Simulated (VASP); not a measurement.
Input of a VASP 6.6.1 run:

The input INCAR:

```
SYSTEM = Nb
PREC = Accurate
ENCUT = 500
EDIFF = 1E-6
ISMEAR = -1
SIGMA = 0.05
LREAL = .False.
LASPH = .True.
NELM = 200
ALGO = Normal
ISIF = 2
LWAVE = .False.
LCHARG = .True.
ISPIN = 2
MAGMOM = 0.35
LORBIT = 11
NUPDOWN = 0.35
LMAXMIX = 4
GGA = CA
LELF = .True.
LVHAR = .True.
NBANDS = 16
GGA_COMPAT = .False.
```

The input KPOINTS:

```
regular mesh
0
Gamma
  13 13 13
  0 0 0
```

The input POSCAR:

```
Nb
1.0
    0.0000000000      2.1150000000      2.1150000000
    2.1150000000      0.0000000000      2.1150000000
    2.1150000000      2.1150000000      0.0000000000
Nb
1
Direct
    0.0000000000      0.0000000000      0.0000000000
```

Potentials or basis: VASP PAW LDA potentials, release 64 (Nb_sv).

The run is started by

```bash
$ cat potpaw_LDA.64/Nb_sv/POTCAR > POTCAR
$ mpirun -np 1 vasp_std > vasp.out
```

Question: Estimate the pressure.

Answer: -10.6 GPa.

Caveat: the cell stands under tension; the total moment is fixed, so each spin has its own Fermi level and the state may be an excited one.

Timing: the LDA single point behind this took 27 s on one MPI rank of Intel Xeon 8481C. The host was shared, so the time is rough.
